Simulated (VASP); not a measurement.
Set up this calculation in VASP 6.6.1, as the native input.

| Item | Value |
| --- | --- |
| Task | single point |
| Functional | PBEsol |
| Dispersion | D3(BJ) |
| Potentials or basis | VASP PAW PBE potentials, release 64 (P) |
| Cutoff | 500 eV |
| k mesh | 24 × 24 × 24 |
| Occupations | gaussian, width 0.1 eV |
| Spin | no spin polarisation |
| Dipole correction | no |
| Further INCAR settings | ALGO = Normal; EDIFF = 1e-06; NBANDS = 8 |

The structure of P lies in POSCAR:

```
P
1.0
   -1.4832846876      1.4832846876      1.4832846876
    1.4832846876     -1.4832846876      1.4832846876
    1.4832846876      1.4832846876     -1.4832846876
P
1
Direct
    0.0000000000      0.0000000000      0.0000000000
```

This isn't the form of P at room conditions, which is orthorhombic.

The input as run:

INCAR

```
ALGO = Normal ; EDIFF = 1E-6
ENCUT = 500 ; GGA = PS
GGA_COMPAT = False ; ISIF = 2
ISMEAR = 0 ; IVDW = 12
LASPH = True ; LCHARG = False
LREAL = False ; LWAVE = False
NBANDS = 8 ; NELM = 120
PREC = Accurate ; SIGMA = 0.1
```

KPOINTS

```
k-points
0
Gamma
  24 24 24
```

Potentials or basis: VASP PAW PBE potentials, release 64 (P).

Command:

```console
$ cat potpaw_PBE.64/P/POTCAR > POTCAR
$ mpirun -np 1 vasp_std > vasp.out
```

It gave:

```json
{"Pressure": "0.0 GPa", "Band gap on the k mesh": "zero (an odd number of electrons rules out a gap without spin polarisation)", "Dispersion energy per atom": "-0.437 eV"}
```

Caveat: the PAW data sets were made with another functional, which shifts forces and pressure a little; an odd number of electrons without spin polarisation forces a metal; a magnetic or distorted state may lie lower.

Wall time 17 s on 1 thread of Intel Xeon 8481C, on a shared host, peak memory 0.16 GiB.
